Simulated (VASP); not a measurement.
# Al2O3 (P1) in VASP: notebook

Runs on Al2O3. Level: LDA. Tasks: single point.

Everything below comes from runs of VASP 6.6.1. Logs are shortened: lines on timing, memory, paths and dates and some standing lists are left out, and cuts for length are marked.

### Step 1. The cell of the first run

The typed cell holds 5 atoms: a = 2.884 Å, b = 2.884 Å, c = 9.337 Å, α = 90.00°, β = 90.00°, γ = 120.00°.

### Step 2. Single point, LDA

The input, INCAR:

```
ALGO = Normal ; EDIFF = 1E-6
ENCUT = 520 ; ISIF = 2
ISMEAR = 0 ; LASPH = T
LCHARG = T ; LELF = T
LREAL = F ; LVHAR = T
LWAVE = F ; NBANDS = 20
NELM = 60 ; PREC = Accurate
SIGMA = 0.01
```

The input, KPOINTS:

```
k-points
0
Gamma
  3 3 1
```

The input, POSCAR:

```
Al2O3
1.0
    2.8843249500      0.0000000000      0.0000000000
   -1.4421624700      2.4978986800      0.0000000000
    0.0000000000      0.0000000000      9.3367544600
Al O
2 3
Direct
    0.0186378773      0.0350727173      0.1494144326
    0.0057706355      0.0070891241      0.8526783687
    0.3504815140      0.6729799538      0.2208757909
    0.6641582774      0.3462314979      0.0017841011
    0.3324814114      0.6490250971      0.7734213984
```

Potentials or basis: VASP PAW LDA potentials, release 64 (Al, O).

On the command line:

```
> cat potpaw_LDA.64/Al/POTCAR potpaw_LDA.64/O/POTCAR > POTCAR
> mpirun -np 1 vasp_std > vasp.out
```

OUTCAR:

```text
EDIFF = 1E-6
   ENCUT = 520
   ISIF = 2
   ISMEAR = 0
   LASPH = T
   LREAL = F
   NELM = 60
   PREC = Accurate

 ion  position               nearest neighbor table
   1  0.019  0.035  0.149-   3 1.73   3 1.80   3 1.86   4 2.12   4 2.16   4 2.20   2 2.77
   2  0.006  0.007  0.853-   5 1.77   5 1.84   5 1.86   4 2.15   4 2.16   4 2.20   1 2.77
   3  0.350  0.673  0.221-   1 1.73   1 1.80   1 1.86
   4  0.664  0.346  0.002-   1 2.12   2 2.15   2 2.16   1 2.16   2 2.20   1 2.20
   5  0.332  0.649  0.773-   2 1.77   2 1.84   2 1.86

  LATTYP: Found a hexagonal cell.
 ALAT       =     2.8843249500
 C/A-ratio  =     3.2370674670

  Lattice vectors:

 A1 = (   2.8843249500,   0.0000000000,   0.0000000000)
 A2 = (  -1.4421624700,   2.4978986800,   0.0000000000)
 A3 = (   0.0000000000,   0.0000000000,   9.3367544600)

Analysis of symmetry for initial positions (statically):
=====================================================================
 Subroutine PRICEL returns:
 Original cell was already a primitive cell.

 Routine SETGRP: Setting up the symmetry group for a
 hexagonal supercell.

 Subroutine GETGRP returns: Found  1 space group operations
 (whereof  1 operations were pure point group operations)
 out of a pool of 24 trial point group operations.

The static configuration has the point symmetry C_1 .

Analysis of symmetry for dynamics (positions and initial velocities):
=====================================================================
 Subroutine PRICEL returns:
 Original cell was already a primitive cell.

 Routine SETGRP: Setting up the symmetry group for a
 hexagonal supercell.

 Subroutine GETGRP returns: Found  1 space group operations
 (whereof  1 operations were pure point group operations)
 out of a pool of 24 trial point group operations.

The dynamic configuration has the point symmetry C_1 .

 Subroutine INISYM returns: Found  1 space group operations
 (whereof  1 operations are pure point group operations),
 and found     1 'primitive' translations

----------------------------------------------------------------------------------------

                                     Primitive cell

  volume of cell :      67.2690

  direct lattice vectors                    reciprocal lattice vectors
     2.884324950  0.000000000  0.000000000     0.346701574  0.200168246  0.000000000
    -1.442162470  2.497898680  0.000000000     0.000000000  0.400336494  0.000000000
[... 71 lines left out ...]
   EDIFF  = 0.1E-05   stopping-criterion for ELM
   LREAL  =      F    real-space projection
   EDIFFG = 0.1E-04   stopping-criterion for IOM
   NSW    =      0    number of steps for IOM
   IBRION =     -1    ionic relax: 0-MD 1-quasi-New 2-CG
   NFREE  =      0    steps in history (QN), initial steepest desc. (CG)
   ISIF   =      2    stress and relaxation
   ISYM   =      2    0-nonsym 1-usesym 2-fastsym
   POTIM  = 0.5000    time-step for ionic-motion
   TEBEG  =    0.0;   TEEND  =   0.0 temperature during run
   PSTRESS=    0.0 pullay stress
   NELECT =      24.0000    total number of electrons
   NUPDOWN=      -1.0000    fix difference up-down
   EMIN   =  10.00;   EMAX   =-10.00  energy-range for DOS
   EFERMI =   0.00;   METHOD = LEGACY
   ISMEAR =     0;   SIGMA  =   0.01  broadening in eV -4-tet -1-fermi 0-gaus
   EFERMI_NEDOS =   21; number of points for ismear=-14 and -15
   IALGO  =     38    algorithm
   IMIX   =      4    mixing-type and parameters
     AMIX     =   0.40;   BMIX     =  1.00
     AMIX_MAG =   1.60;   BMIX_MAG =  1.00
  volume/ion in A,a.u.               =      13.45        90.79
  Fermi-wavevector in a.u.,A,eV,Ry     =   1.161111  2.194181 18.343074  1.348178
  Thomas-Fermi vector in A             =   2.297686
   LORBIT       =      0    0 simple, 1 ext, 2 COOP (PROOUT), +10 PAW based schemes
   GGA     = CA    functional components
   LHFCALC =     F    Hartree Fock is set to
   AEXX    =    0.0000 exact exchange contribution
   IVDW    =     0    specifies the selected vdW correction
   LEPSILON=     F    determine dielectric tensor
   LRPA    =     F    only Hartree local field effects (RPA)
 non-spin polarized calculation
 Gauss-broadening in eV      SIGMA  =   0.01
  energy-cutoff  :      520.00
  volume of cell :       67.27
 maximum number of plane-waves:      1818
 NGX is ok and might be reduce to    24
   NGX = 11   NGY = 11   NGZ = 35

 number of electron      23.9999998 magnetization

 Free energy of the ion-electron system (eV)
  ---------------------------------------------------
  ext. energy  EPLUGINS =         0.00000000
  ---------------------------------------------------
  free energy    TOTEN  =       -39.79432877 eV

  energy without entropy =      -39.79432877  energy(sigma->0) =      -39.79432877

 E-fermi :   0.6546     XC(G=0):  -8.8978

 val. band max:        0.5361905366   @ k =   0.3333   0.3333   0.0000
 cond. band min:       5.1103611885   @ k =   0.0000   0.0000   0.0000
 fundamental gap:      4.5741706518
 Fermi energy:         0.6545784012

 k-point     1 :       0.0000    0.0000    0.0000
  band No.  band energies     occupation
      1     -18.0391      2.00000
      2     -16.7368      2.00000
      3     -15.6663      2.00000
      4      -4.5882      2.00000
      5      -1.5218      2.00000
      6      -1.0924      2.00000
[... 104 lines left out ...]
     19      13.4053      0.00000
     20      13.5627      0.00000

------------------------ aborting loop because EDIFF is reached ----------------------------------------

  FORCE on cell =-STRESS in cart. coord.  units (eV):
  Direction    XX          YY          ZZ          XY          YZ          ZX
  --------------------------------------------------------------------------------------
  -------------------------------------------------------------------------------------
  Total       -4.2137067     -1.6541585     -2.2817269      0.0332188      0.2022706     -0.2445325
  in kB     -100.3598358    -39.3978721    -54.3449631      0.7911868      4.8175732     -5.8241449
  external PRESSURE =     -64.7008903 kB  Pullay stress =       0.0000000 kB

 VOLUME and BASIS-vectors are now :
 -----------------------------------------------------------------------------
  energy-cutoff  :      520.00
  volume of cell :       67.27
      direct lattice vectors                 reciprocal lattice vectors
     2.884324950  0.000000000  0.000000000     0.346701574  0.200168246  0.000000000
    -1.442162470  2.497898680  0.000000000     0.000000000  0.400336494  0.000000000
     0.000000000  0.000000000  9.336754460     0.000000000  0.000000000  0.107103598

 POSITION                                       TOTAL-FORCE (eV/Angst)
 -----------------------------------------------------------------------------------
      0.00318      0.08761      1.39505         0.441512     -1.220635      0.201287
      0.00642      0.01771      7.96125         0.177403     -0.961568     -1.068894
      0.04036      1.68104      2.06226        -0.560101      1.335138     -0.364800
      1.41633      0.86485      0.01666         0.193965     -0.177679     -0.284208
      0.02298      1.62120      7.22125        -0.252779      1.024743      1.516615
 -----------------------------------------------------------------------------------
    total drift:                               -0.000431      0.000173      0.001438

  FREE ENERGIE OF THE ION-ELECTRON SYSTEM (eV)
  ---------------------------------------------------
  free  energy   TOTEN  =       -39.7943287743 eV

  energy  without entropy=      -39.7943287743  energy(sigma->0) =      -39.79432877
```

OSZICAR:

```text
N       E                     dE             d eps       ncg     rms          rms(c)
DAV:   1     0.108188133794E+03    0.10819E+03   -0.12237E+04   200   0.107E+03
DAV:   2    -0.376445075675E+02   -0.14583E+03   -0.14323E+03   260   0.247E+02
DAV:   3    -0.444375007166E+02   -0.67930E+01   -0.67723E+01   256   0.555E+01
DAV:   4    -0.445050777533E+02   -0.67577E-01   -0.67561E-01   240   0.610E+00
DAV:   5    -0.445061204234E+02   -0.10427E-02   -0.10426E-02   264   0.726E-01    0.127E+01
DAV:   6    -0.399616518256E+02    0.45445E+01   -0.14411E+01   236   0.270E+01    0.475E+00
DAV:   7    -0.398784231908E+02    0.83229E-01   -0.49344E-01   232   0.494E+00    0.249E+00
DAV:   8    -0.398078134328E+02    0.70610E-01   -0.60704E-02   240   0.213E+00    0.869E-01
DAV:   9    -0.397930226481E+02    0.14791E-01   -0.14542E-02   264   0.116E+00    0.172E-01
DAV:  10    -0.397931445852E+02   -0.12194E-03   -0.30834E-03   248   0.383E-01    0.139E-01
DAV:  11    -0.397939270859E+02   -0.78250E-03   -0.20440E-03   236   0.444E-01    0.690E-02
DAV:  12    -0.397941723681E+02   -0.24528E-03   -0.40860E-04   248   0.144E-01    0.485E-02
DAV:  13    -0.397943120030E+02   -0.13963E-03   -0.19592E-04   220   0.929E-02    0.195E-02
DAV:  14    -0.397943279716E+02   -0.15969E-04   -0.16195E-05   248   0.391E-02    0.483E-03
DAV:  15    -0.397943287743E+02   -0.80264E-06   -0.37466E-06   252   0.147E-02
   1 F= -.39794329E+02 E0= -.39794329E+02  d E =-.169379E-63
```

It took 5.2 s on 1 thread of Intel Xeon 6975P-C (Granite Rapids), shared host; peak memory 0.15 GiB.

Results:

```
Free energy            : -39.7943 eV
Pressure               : -6.5 GPa
Largest force          : 1.848 eV/Å
Band gap on the k mesh : 4.57 eV, indirect (least direct gap 4.81 eV)
```

Forces in eV/Å, atoms in the order of the input:
```
Al   0.442 -1.221  0.201
Al   0.177 -0.962 -1.069
O   -0.560  1.335 -0.365
O    0.194 -0.178 -0.284
O   -0.253  1.025  1.517
```

Stress tensor (GPa, compression positive):
```
-10.04   0.08  -0.58
  0.08  -3.94   0.48
 -0.58   0.48  -5.43
```

Caveat: the k points lie up to 0.84 Å⁻¹ apart; forces of over 1 eV/Å act on the atoms, so gaps and moduli don't describe the material at rest.

### Step 3. Single point, LDA

This run uses another cell than the first one, of 13.39 Å³/atom, 0.995 times its volume.

The input, INCAR:

```
SYSTEM = Al2O3
PREC = Accurate
ENCUT = 520
EDIFF = 1E-6
ISMEAR = 0
SIGMA = 0.01
LREAL = .FALSE.
LASPH = .TRUE.
NELM = 100
ALGO = Normal
ISIF = 2
LWAVE = .FALSE.
LCHARG = .TRUE.
GGA = CA
LELF = .TRUE.
LVHAR = .TRUE.
NBANDS = 20
```

The input, KPOINTS:

```
Automatic mesh
0
G
  3 3 1
  0 0 0
```

The input, POSCAR:

```
Al2O3
1.0
    2.8769559251      0.0000021609     -0.0003915904
   -1.4384760862      2.4949290019      0.0004773402
   -0.0012676045      0.0010523713      9.3243508293
Al O
2 3
Direct
    0.0174099511      0.0283861104      0.1497357017
    0.0039744690      0.0017890805      0.8510333502
    0.3514631042      0.6803290767      0.2202681742
    0.6645912349      0.3452093715      0.0013531810
    0.3340909546      0.6546847524      0.7757836811
```

Potentials or basis: VASP PAW LDA potentials, release 64 (Al, O).

On the command line:

```
> cat potpaw_LDA.64/Al/POTCAR potpaw_LDA.64/O/POTCAR > POTCAR
> mpirun -np 1 vasp_std > vasp.out
```

Run time: 5 s. Hardware: 1 thread of Intel Xeon 6975P-C (Granite Rapids), shared host; peak memory 0.15 GiB.

It converged, with:

```
Free energy            : -39.9129 eV
Pressure               : -5.4 GPa
Largest force          : 1.151 eV/Å
Band gap on the k mesh : 4.75 eV, indirect (least direct gap 4.99 eV)
```

Forces in eV/Å, atoms in the order of the input:
```
Al   0.343 -0.558 -0.050
Al   0.151 -0.579 -0.402
O   -0.436  0.628 -0.232
O    0.161 -0.117 -0.256
O   -0.219  0.626  0.940
```

Stress tensor (GPa, compression positive):
```
-7.13 -0.15 -0.40
-0.15 -4.14  0.02
-0.40  0.02 -4.85
```

Levels at points of the mesh, in eV from the valence-band top:
| k point | band 9 | band 10 | band 11 | band 12 | band 13 | band 14 | band 15 | band 16 |
| --- | --- | --- | --- | --- | --- | --- | --- | --- |
| (0.00, 0.00, 0.00) | -1.10 | -0.64 | -0.45 | -0.24 | 4.75 | 7.40 | 7.75 | 9.19 |

Caveat: the k points lie up to 0.84 Å⁻¹ apart; forces of over 1 eV/Å act on the atoms, so gaps and moduli don't describe the material at rest. A k mesh can miss the band edges.

(Part 1 of 3 ends here.)
